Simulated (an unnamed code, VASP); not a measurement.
## Two plane-wave programs on MoSeS

```
S Mo Se
1.0
     1.56975    2.71890    0.00000
    -3.13951    0.00000    0.00000
     0.00000    0.00000   25.12912
S Mo Se
1 1 1
Direct
  0.33333 0.66667 0.58200
  0.00000 0.00000 0.64483
  0.33333 0.66667 0.71322
```

Alike in both runs: task single point; functional PBEsol; dispersion D3(BJ); k mesh 12 × 12 × 1; occupations gaussian, width 0.04 eV; no spin polarisation.

```csv
,VASP,unnamed code
version,VASP 6.6.1,unnamed code
potentials or method,"VASP PAW PBE potentials, release 64 (S, Mo_sv, Se), cutoff 400 eV","scalar-relativistic, plane waves, PAW"
valence electrons in the cell,26,36
```

The unnamed code gave:

| Property | Result |
| --- | --- |
| gap on the k mesh at the Fermi level (eV) | 1.60 |
| least direct gap on the mesh (eV) | 1.96 |
| rms of the force components (eV/Å) | 0.266 |

Problem. Which values does VASP return?

Solution. gap on the k mesh at the Fermi level (eV): 1.60; least direct gap on the mesh (eV): 1.96; rms of the force components (eV/Å): 0.273.

VASP's potentials were made for PBE, not for PBEsol. Atom by atom the forces differ by 0.023 eV/Å (rms over components). VASP's potentials hold 26 valence electrons a cell and the unnamed code's 36, so a difference there can come from the potentials and not from the codes.

How long it took:

|  | VASP | unnamed code |
| --- | --- | --- |
| wall time | not given | 6.4 s |
| run on | 1 core | 2 threads |
| processor | AMD EPYC 7R43 (Zen 3) | Intel Xeon Platinum 8488C (Sapphire Rapids) |
| launch command | `mpirun -np 1 vasp_std > vasp.out` | `dft run input.yaml --threads 2 --pin off --max-ram 5120MiB --backend cpu --events-out ev --progress --plain --runs-dir out` |

Each run was timed once on a host shared with other jobs, which can slow it. A time includes anything else that the run computed. The unnamed code was a development build. These times show the scale of the cost.
